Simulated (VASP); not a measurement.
# PbS (Galena) (Fm-3m) in VASP: notebook, part 3 of 3

VASP 6.6.1. The steps go on from the part before.

### Step 6. Elastic constants, LDA

Input file INCAR:

```
ALGO = Normal ; EDIFF = 1E-8
ENCUT = 600 ; GGA = CA
IBRION = 6 ; ISIF = 3
ISMEAR = -1 ; LASPH = True
LCHARG = False ; LREAL = False
LWAVE = False ; NBANDS = 17
NELM = 60 ; NFREE = 2
NSW = 1 ; POTIM = 0.015
PREC = Accurate ; SIGMA = 0.05
```

Input file KPOINTS:

```
k-points
0
Gamma
  6 6 6
```

Input file POSCAR:

```
PbS
1.0
    0.0000000000      2.9657500000      2.9657500000
    2.9657500000      0.0000000000      2.9657500000
    2.9657500000      2.9657500000      0.0000000000
Pb S
1 1
Direct
    0.0000000000      0.0000000000      0.0000000000
    0.5000000000      0.5000000000      0.5000000000
```

Potentials or basis: VASP PAW LDA potentials, release 64 (Pb_d, S).

The run is started by

```sh
cat potpaw_LDA.64/Pb_d/POTCAR potpaw_LDA.64/S/POTCAR > POTCAR
mpirun -np 1 vasp_std > vasp.out
```

OUTCAR:

```text
EDIFF = 1E-8
   ENCUT = 600
   GGA = CA
   IBRION = 6
   ISIF = 3
   ISMEAR = -1
   LASPH = True
   LREAL = False
   NELM = 60
   NFREE = 2
   NSW = 1
   POTIM = 0.015
   PREC = Accurate

 ion  position               nearest neighbor table
   1  0.000  0.000  0.000-   2 2.97   2 2.97   2 2.97   2 2.97   2 2.97   2 2.97
   2  0.500  0.500  0.500-   1 2.97   1 2.97   1 2.97   1 2.97   1 2.97   1 2.97

  LATTYP: Found a face centered cubic cell.
 ALAT       =     5.9315000000

  Lattice vectors:

 A1 = (   0.0000000000,   2.9657500000,   2.9657500000)
 A2 = (   2.9657500000,   0.0000000000,   2.9657500000)
 A3 = (   2.9657500000,   2.9657500000,   0.0000000000)

Analysis of symmetry for initial positions (statically):
=====================================================================
 Subroutine PRICEL returns:
 Original cell was already a primitive cell.

 Routine SETGRP: Setting up the symmetry group for a
 face centered cubic supercell.

 Subroutine GETGRP returns: Found 48 space group operations
[... 9 lines left out ...]

 Routine SETGRP: Setting up the symmetry group for a
 face centered cubic supercell.

 Subroutine GETGRP returns: Found 48 space group operations
[... 11 lines left out ...]
                                     Primitive cell

  volume of cell :      52.1715

  direct lattice vectors                    reciprocal lattice vectors
     0.000000000  2.965750000  2.965750000    -0.168591419  0.168591419  0.168591419
     2.965750000  0.000000000  2.965750000     0.168591419 -0.168591419  0.168591419
     2.965750000  2.965750000  0.000000000     0.168591419  0.168591419 -0.168591419

  length of vectors
     4.194203873  4.194203873  4.194203873     0.292008903  0.292008903  0.292008903

  position of ions in fractional coordinates (direct lattice)
     0.000000000  0.000000000  0.000000000
     0.500000000  0.500000000  0.500000000

  ion indices of the primitive-cell ions
   primitive index   ion index
                 1           1
                 2           2

----------------------------------------------------------------------------------------

 KPOINTS: k-points

Automatic generation of k-mesh.
 Grid dimensions read from file:
 generate k-points for:    6    6    6

 Generating k-lattice:

  Cartesian coordinates                     Fractional coordinates (reciprocal lattice)
    -0.028098570  0.028098570  0.028098570     0.166666667  0.000000000  0.000000000
     0.028098570 -0.028098570  0.028098570     0.000000000  0.166666667  0.000000000
     0.028098570  0.028098570 -0.028098570     0.000000000  0.000000000  0.166666667

  Length of vectors
     0.048668150  0.048668150  0.048668150
[... 685 lines left out ...]
     17      17.0813      0.00000

 [... further k-points ...]

[... ionic steps 4 to 14 ...]

--------------------------------------- Ionic step       15  -------------------------------------------

 number of electron      20.0000001 magnetization

------------------------ aborting loop because EDIFF is reached ----------------------------------------
[... 67 lines left out ...]
--------------------------------------- Ionic step       17  -------------------------------------------

 number of electron      20.0000002 magnetization

 Free energy of the ion-electron system (eV)
  ---------------------------------------------------
  ext. energy  EPLUGINS =         0.00000000
  ---------------------------------------------------
  free energy    TOTEN  =        -9.98486038 eV

  energy without entropy =       -9.98361707  energy(sigma->0) =       -9.98423872

 E-fermi :   5.6980     XC(G=0): -10.0301

 val. band max:        5.5907508535   @ k =   0.5000   0.0000   0.0000
 cond. band min:       5.8051578532   @ k =   0.5000   0.0000   0.0000
 fundamental gap:      0.2144069997
 Fermi energy:         5.6979545027

 k-point     1 :       0.0000    0.0000    0.0000
  band No.  band energies     occupation
      1     -11.1792      2.00000
      2     -11.1792      2.00000
      3     -11.1792      2.00000
      4     -11.1704      2.00000
      5     -11.1704      2.00000
      6      -7.9796      2.00000
[... 457 lines left out ...]
      4     -11.1449      2.00000
      5     -11.1307      2.00000
      6      -6.3380      2.00000
[... 9 lines left out ...]
     16      15.6667      0.00000
     17      17.4408      0.00000

 [... further k-points ...]

------------------------ aborting loop because EDIFF is reached ----------------------------------------

  FORCE on cell =-STRESS in cart. coord.  units (eV):
  Direction    XX          YY          ZZ          XY          YZ          ZX
  --------------------------------------------------------------------------------------
  -------------------------------------------------------------------------------------
  Total       -0.8305257     -0.8337374     -0.8337374      0.0000000      0.0000000      0.0000000
  in kB      -25.5052779    -25.6039079    -25.6039079      0.0000000      0.0000000      0.0000000
  external PRESSURE =     -25.5710312 kB  Pullay stress =       0.0000000 kB
[... 17 lines left out ...]
  FREE ENERGIE OF THE ION-ELECTRON SYSTEM (eV)
  ---------------------------------------------------
  free  energy   TOTEN  =        -9.9848603814 eV

  energy  without entropy=       -9.9836170681  energy(sigma->0) =       -9.98423872

 INTERNAL STRAIN TENSORS FROM STRAINED CELLS
 ============================================

 INTERNAL STRAIN TENSOR FOR ION    1 for displacements in x,y,z  (eV/Angst):
          X           Y           Z          XY          YZ          ZX
  --------------------------------------------------------------------------------
  x     0.00000    -0.00000     0.00000     0.00000     0.00000     0.00000
  y     0.00000     0.00000    -0.00000     0.00000    -0.00000     0.00000
  z    -0.00000     0.00000    -0.00000     0.00000     0.00000    -0.00000

 INTERNAL STRAIN TENSORS FROM DISPLACED ATOMS
 ============================================

 INTERNAL STRAIN TENSOR FOR ION    1 for displacements in x,y,z  (eV/Angst):
          X           Y           Z          XY          YZ          ZX
  --------------------------------------------------------------------------------
  x     0.00000     0.00000     0.00000     0.00000     0.00000     0.00000
  y     0.00000     0.00000     0.00000     0.00000     0.00000     0.00000
  z     0.00000     0.00000     0.00000     0.00000     0.00000     0.00000

 INTERNAL STRAIN TENSOR FOR ION    2 for displacements in x,y,z  (eV/Angst):
          X           Y           Z          XY          YZ          ZX
  --------------------------------------------------------------------------------
  x     0.00000     0.00000     0.00000     0.00000     0.00000     0.00000
  y     0.00000     0.00000     0.00000     0.00000     0.00000     0.00000
  z     0.00000     0.00000     0.00000     0.00000     0.00000     0.00000

 Eigenvectors and eigenvalues of the dynamical matrix
 ----------------------------------------------------

   1 f  =    0.011666 THz     0.073302 2PiTHz    0.389149 cm-1     0.048248 meV
             X         Y         Z           dx          dy          dz
      0.000000  0.000000  0.000000     0.000000   -0.933810    0.000000
      2.965750  2.965750  2.965750     0.000000   -0.357768    0.000000
[... 21 lines left out ...]
   6 f/i=    1.307626 THz     8.216059 2PiTHz   43.617721 cm-1     5.407906 meV
             X         Y         Z           dx          dy          dz
      0.000000  0.000000  0.000000    -0.357768    0.000000    0.000000
      2.965750  2.965750  2.965750     0.933810    0.000000    0.000000

--------------------------------------------------------------------------------------------------------

 ELASTIC MODULI CONTR FROM IONIC RELAXATION (kBar)
 Direction    XX          YY          ZZ          XY          YZ          ZX
 --------------------------------------------------------------------------------
 XX           0.0000      0.0000      0.0000      0.0000      0.0000      0.0000
 YY           0.0000      0.0000      0.0000      0.0000      0.0000      0.0000
 ZZ           0.0000      0.0000      0.0000      0.0000      0.0000      0.0000
 XY           0.0000      0.0000      0.0000      0.0000      0.0000      0.0000
 YZ           0.0000      0.0000      0.0000      0.0000      0.0000      0.0000
 ZX           0.0000      0.0000      0.0000      0.0000      0.0000      0.0000
 --------------------------------------------------------------------------------

 TOTAL ELASTIC MODULI (kBar)
 Direction    XX          YY          ZZ          XY          YZ          ZX
 --------------------------------------------------------------------------------
 XX        1359.8940    147.6118    147.6118     -0.0000      0.0000     -0.0000
 YY         147.6118   1359.8940    147.6118      0.0000      0.0000     -0.0000
 ZZ         147.6118    147.6118   1359.8940     -0.0000     -0.0000     -0.0000
 XY          -0.0000      0.0000     -0.0000    191.4159     -0.0000      0.0000
 YZ           0.0000      0.0000     -0.0000     -0.0000    191.4159      0.0000
 ZX          -0.0000     -0.0000     -0.0000      0.0000      0.0000    191.4159
 --------------------------------------------------------------------------------
```

Wall time 3.9 min (1 thread of Intel Xeon 6975P-C (Granite Rapids), shared host); peak memory 0.26 GiB.

What came out:

* Elastic constants C11, C12, C44: 133, 12, 19 GPa
* Voigt bulk modulus: 53 GPa
* Highest phonon frequency at Γ, LO-TO splitting left out: 0 cm⁻¹
* Most unstable mode: 44i cm⁻¹

Phonon frequencies in cm⁻¹ (negative: imaginary):
```tsv
q point	frequencies
(0.000, 0.000, 0.000)	-44 -44 -44 0 0 0
```

Elastic tensor in Voigt notation (GPa, in the Cartesian axes of the cell as first typed):
```
133  12  12   0   0   0
 12 133  12   0   0   0
 12  12 133   0   0   0
  0   0   0  19   0   0
  0   0   0   0  19   0
  0   0   0   0   0  19
```

Clamped-ion elastic tensor (GPa):
```
133  12  12   0   0   0
 12 133  12   0   0   0
 12  12 133   0   0   0
  0   0   0  19   0   0
  0   0   0   0  19   0
  0   0   0   0   0  19
```

On the elastic constants: the cell is under a tension of 2.6 GPa (a pressure of −2.6 GPa), the mean of the first three numbers on the first "in kB" line of OUTCAR. That line isn't among those quoted here. By convention, VASP's IBRION = 6 tables give the curvature of the energy in logarithmic strain, while the moduli and stability follow from the slopes of stress against strain. In a stressed cell the two differ by the pressure in the nine constants of the upper-left block (C11, C12, …, C33). So 2.6 GPa was taken from those nine, and the others, such as C44, are unchanged. That makes C11 133 GPa in place of 136, and the Voigt bulk modulus 53 GPa in place of 55. The table in the OUTCAR excerpt is as VASP printed it.

Caveat: the cell is under stress, which shifts elastic constants; some modes are imaginary; spin-orbit coupling is left out, which moves the levels of the heavy elements.
